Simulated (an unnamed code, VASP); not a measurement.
**Li2Ge2N3 in VASP and in the unnamed code**

File INCAR:

```
PREC = Accurate
ENCUT = 600
EDIFF = 1E-7
ISMEAR = 0
SIGMA = 0.2
LREAL = False
LASPH = True
NELM = 100
ALGO = Normal
ISIF = 3
LWAVE = False
LCHARG = False
GGA = PE
IBRION = 2
NSW = 36
EDIFFG = -0.08
```

KPOINTS

```
regular mesh
0
Gamma
  5 5 5
```

Contents of POSCAR:

```
Li2Ge2N3
1.0
   -2.5301109000      2.5301109000      3.8356797100
    2.5301109000     -2.5301109000      3.8356797100
    2.5301109000      2.5301109000     -3.8356797100
Li Ge N
2 2 3
Direct
    0.5000000000      0.0000000000      0.5000000000
    0.0000000000      0.5000000000      0.5000000000
    0.7858774900      0.7858774900      0.0000000000
    0.2141225100      0.2141225100      0.0000000000
    0.7500000000      0.2500000000      0.5000000000
    0.2500000000      0.7500000000      0.5000000000
    0.0000000000      0.0000000000      0.0000000000
```

Input for the unnamed code:

```yaml
crystal:
  lattice:
    - [-2.5301109, 2.5301109, 3.83567971]
    - [2.5301109, -2.5301109, 3.83567971]
    - [2.5301109, 2.5301109, -3.83567971]
  atoms:
    - { symbol: Li, position: [0.5, 0.0, 0.5] }
    - { symbol: Li, position: [0.0, 0.5, 0.5] }
    - { symbol: Ge, position: [0.78587749, 0.78587749, 0.0] }
    - { symbol: Ge, position: [0.21412251, 0.21412251, 0.0] }
    - { symbol: "N", position: [0.75, 0.25, 0.5] }
    - { symbol: "N", position: [0.25, 0.75, 0.5] }
    - { symbol: "N", position: [0.0, 0.0, 0.0] }
basis:
  ecutwfc: 420
kpoints:
  mp_grid: { grid: [5, 5, 5] }
hamiltonian:
  xc: pbe
scf:
  occupations: { method: gaussian, width: 0.2 }
  lower_state_search: "off"
output:
  forces: true
  stress: true
  eigenvalues: true
relax:
  adjacent_minimum: "off"
  f_tol: 0.08
  max_steps: 16
  cell: { stress_tol: 0.8 }
```

Alike in both runs: task relaxation of cell and atoms; functional PBE; k mesh 5 × 5 × 5; occupations gaussian, width 0.2 eV; no spin polarisation.

|  | VASP | unnamed code |
| --- | --- | --- |
| version | VASP 6.6.1 | unnamed code |
| potentials or method | VASP PAW PBE potentials, release 64 (Li_sv, Ge_d, N), cutoff 600 eV | scalar-relativistic, plane waves, PAW |
| valence electrons in the cell | 49 | 49 |

The unnamed code gave:

| Property | Result |
| --- | --- |
| gap on the k mesh at the Fermi level, each at its own relaxed structure (eV) | none |
| relaxed volume (Å³/atom) | 11.03 |
| relaxed cell length with the largest relative difference (Å) | 5.564 |

Q: Which values does VASP return?

A: gap on the k mesh at the Fermi level, each at its own relaxed structure (eV): none; relaxed volume (Å³/atom): 10.97; relaxed cell length with the largest relative difference (Å): 5.517.

A gap of «none» marks a metal or a gap that the smearing closes.

Noted on VASP's run: the cutoff is short for stress, so the pressure is rough; the volume moved by over 15 %.

Run times:

|  | VASP | unnamed code |
| --- | --- | --- |
| wall time | not given | 40 s |
| run on | 1 core | 1 thread |
| processor | Intel Xeon Platinum 8488C (Sapphire Rapids) | Arm Neoverse V2 |
| launch command | `mpirun -np 1 vasp_std > vasp.out` | `dft run input.yaml --threads 1 --pin off --max-ram 2560MiB --backend cpu --events-out ev --progress --plain --runs-dir out` |

Each run was timed once on a host shared with other jobs, which can slow it. The unnamed code's time covers its whole relaxation, of 12 steps. The unnamed code was a development build. These times show the scale of the cost.
